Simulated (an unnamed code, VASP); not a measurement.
## One calculation of Mo3F, two programs

File INCAR:

```
SYSTEM = Mo3F
ALGO = Normal
DIPOL = 0.5 0.5 0.345
EDIFF = 1E-6
ENCUT = 520
GGA = PE
IDIPOL = 3
ISIF = 2
ISMEAR = 0
ISPIN = 2
LASPH = .TRUE.
LCHARG = .FALSE.
LDIPOL = .TRUE.
LMAXMIX = 4
LORBIT = 11
LREAL = .FALSE.
LWAVE = .FALSE.
MAGMOM = 0 0 0 1
NBANDS = 36
NELM = 150
PREC = Accurate
SIGMA = 0.1
```

The input KPOINTS:

```
k-points
0
G
  10 10 1
  0 0 0
```

File POSCAR:

```
Mo3F
1.0
    2.7370454666      0.0000000000      0.0000000000
   -0.9123484889      2.5805112132      0.0000000000
    0.0000000000      0.0000000000     21.3082440453
Mo F
3 1
Direct
    0.5000000000      0.5000000000      0.1877207710
    0.0000000000      0.0000000000      0.2888166432
    0.5000000000      0.5000000000      0.3899074944
    0.5000000000      0.5000000000      0.5152111090
```

Input for the unnamed code:

```yaml
crystal:
  lattice:
    - [2.7370454666, 0.0, 0.0]
    - [-0.9123484889, 2.5805112132, 0.0]
    - [0.0, 0.0, 21.3082440453]
  atoms:
    - { symbol: Mo, position: [0.5, 0.5, 0.187720771] }
    - { symbol: Mo, position: [0.0, 0.0, 0.2888166432] }
    - { symbol: Mo, position: [0.5, 0.5, 0.3899074944] }
    - { symbol: F, position: [0.5, 0.5, 0.515211109], spin: 1.0 }
basis:
  ecutwfc: 420
kpoints:
  mp_grid: { grid: [10, 10, 1] }
hamiltonian:
  xc: pbe
  pseudopotentials: { kind: paw, paw: { folder: soft_1 } }
scf:
  occupations: { method: gaussian, width: 0.1 }
output:
  forces: true
  eigenvalues: true
  populations: true
magnetization:
  spin_polarized: true
efield:
  axis: 3
  dipole_correction: true
  ramp_width: 0.04
```

Alike in both runs: task single point; functional PBE; k mesh 10 × 10 × 1; occupations gaussian, width 0.1 eV; collinear spin.

|  | VASP | unnamed code |
| --- | --- | --- |
| version | VASP 6.6.1 | unnamed code |
| potentials or method | VASP PAW PBE potentials, release 64 (Mo_sv, F) | scalar-relativistic, plane waves, PAW |
| plane-wave cutoff (eV) | 520 | 420 |
| valence electrons in the cell | 49 | 49 |

|  | VASP | unnamed code | unnamed code less VASP |
| --- | --- | --- | --- |
| gap on the k mesh at the Fermi level (eV) | none | none | - |
| rms of the force components (eV/Å) | 0.961 | 0.961 | -0.0004 |
| net moment per atom (μB) | 0.12 | 0.12 | 0.000 |
| size of the moment on the site where the two differ most (μB) | 0.44 | 0.49 | +0.048 |

Site moments also hang on the region over which each program counts them. Atom by atom the forces differ by 0.010 eV/Å (rms over components). A gap of «none» marks a metal or a gap that the smearing closes. The functional is the same, so the differences come from potentials, cutoffs and numerics.

Time and hardware:

- unnamed code: 25 s of wall time on 1 thread of an Intel Xeon 6975P-C (Granite Rapids), started by `dft run input.yaml --threads 1 --pin off --max-ram 3072MiB --backend cpu --events-out ev --progress --plain --runs-dir out`.

Each time is that of a single run on a host shared with other jobs, which can slow it. A time includes anything else that the run computed. The unnamed code was a development build.
